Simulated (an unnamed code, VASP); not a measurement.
## B2Pb2O in VASP and in the unnamed code

The input INCAR:

```
SYSTEM = B2Pb2O
  PREC = Accurate
  ENCUT = 600
  EDIFF = 1E-6
  ISMEAR = 0
  SIGMA = 0.1
  LREAL = .FALSE.
  LASPH = .TRUE.
  NELM = 100
  ALGO = Fast
  ISIF = 3
  LWAVE = .FALSE.
  LCHARG = .FALSE.
  GGA = PE
  IBRION = 2
  NSW = 100
  EDIFFG = -0.01
```

Contents of KPOINTS:

```
Automatic mesh
0
G
  12 12 6
  0 0 0
```

File POSCAR:

```
B2Pb2O
1.0
    3.0701746876      0.0000000000      0.0000000000
    0.0000000000      3.0701746876      0.0000000000
    0.0000000000      0.0000000000      8.1472239928
B Pb O
2 2 1
Direct
    0.5000000000      0.0000000000      0.5000000000
    0.0000000000      0.5000000000      0.5000000000
    0.5000000000      0.5000000000      0.7986085114
    0.5000000000      0.5000000000      0.2013914886
    0.0000000000      0.0000000000      0.0000000000
```

Input for the unnamed code:

```yaml
crystal:
  lattice:
    - [3.0701746876, 0.0, 0.0]
    - [0.0, 3.0701746876, 0.0]
    - [0.0, 0.0, 8.1472239928]
  atoms:
    - { symbol: B, position: [0.5, 0.0, 0.5] }
    - { symbol: B, position: [0.0, 0.5, 0.5] }
    - { symbol: Pb, position: [0.5, 0.5, 0.7986085114] }
    - { symbol: Pb, position: [0.5, 0.5, 0.2013914886] }
    - { symbol: O, position: [0.0, 0.0, 0.0] }
basis:
  ecutwfc: 420
kpoints:
  mp_grid: { grid: [12, 12, 6] }
hamiltonian:
  xc: pbe
scf:
  occupations: { method: gaussian, width: 0.1 }
output:
  forces: true
  stress: true
  eigenvalues: true
  write_density: true
  write_potential: true
  elf: true
  volumetric_format: npy
relax:
  adjacent_minimum: "off"
  f_tol: 0.01
  max_steps: 80
  cell: { stress_tol: 0.05 }
```

Change from the starting cell: species swapped into the BaAs2Pd2 type (P4/mmm, No. 123).

Alike in both runs: task relaxation of cell and atoms; functional PBE; k mesh 12 × 12 × 6; occupations gaussian, width 0.1 eV; no spin polarisation.

|  | VASP | unnamed code |
| --- | --- | --- |
| version | VASP 6.6.1 | unnamed code |
| potentials or method | VASP PAW PBE potentials, release 64 (B, Pb_d, O) | scalar-relativistic, plane waves, PAW |
| plane-wave cutoff (eV) | 600 | 420 |
| valence electrons in the cell | 40 | 40 |

|  | VASP | unnamed code | unnamed code less VASP |
| --- | --- | --- | --- |
| gap on the k mesh at the Fermi level, each at its own relaxed structure (eV) | none | none | - |
| relaxed volume (Å³/atom) | 15.38 | 15.39 | +0.004 |
| relaxed length of the cell vector where the two differ most in proportion (Å) | 8.242 | 8.240 | -0.0024 |

A gap of «none» marks a metal or a gap that the smearing closes.

Spin-orbit coupling is off throughout.

How long it took:

- unnamed code: 73 s of wall time on 1 thread of an Arm Neoverse V1, started by `dft run input.yaml --threads 1 --pin off --max-ram 2048MiB --backend cpu --events-out ev --progress --plain --runs-dir out`.

Each run was timed once on a host shared with other jobs, which can slow it. The unnamed code's time covers its whole relaxation, of 5 steps. The unnamed code was a development build.
